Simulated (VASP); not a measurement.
Input of a VASP 6.6.1 run:

INCAR

```
SYSTEM = GeSb2
ALGO = Normal
EDIFF = 1E-7
ENCUT = 520
GGA = PE
ISIF = 2
ISMEAR = 0
LASPH = .TRUE.
LCHARG = .TRUE.
LELF = .TRUE.
LREAL = .FALSE.
LVHAR = .TRUE.
LWAVE = .FALSE.
NBANDS = 19
NELM = 80
PREC = Accurate
SIGMA = 0.1
```

The input KPOINTS:

```
k-points
0
G
  18 18 18
  0 0 0
```

The input POSCAR:

```
GeSb2
1.0
   -1.8408584032      1.8408584032      5.5920798907
    1.8408584032     -1.8408584032      5.5920798907
    1.8408584032      1.8408584032     -5.5920798907
Ge Sb
1 2
Direct
    0.0000000000      0.0000000000      0.0000000000
    0.6413619233      0.6413619233      0.0000000000
    0.3586380767      0.3586380767      0.0000000000
```

Potentials or basis: VASP PAW PBE potentials, release 64 (Ge_d, Sb).

Run with:

```console
$ cat potpaw_PBE.64/Ge_d/POTCAR potpaw_PBE.64/Sb/POTCAR > POTCAR
$ mpirun -np 1 vasp_std > vasp.out
```

(1) What does it give for the band gap on the k mesh?

(2) Predict the pressure.

Answers

(1) zero (bands 12 and 13 overlap by 4.00 eV).

(2) -0.1 GPa.

Caveat: spin-orbit coupling is left out, which moves the levels of the heavy elements.

Run time: the PBE single point behind this (3 atoms in its input) took 27 min of wall time on one MPI rank of Intel Xeon 8481C. The host was shared with other jobs, which can slow a run.
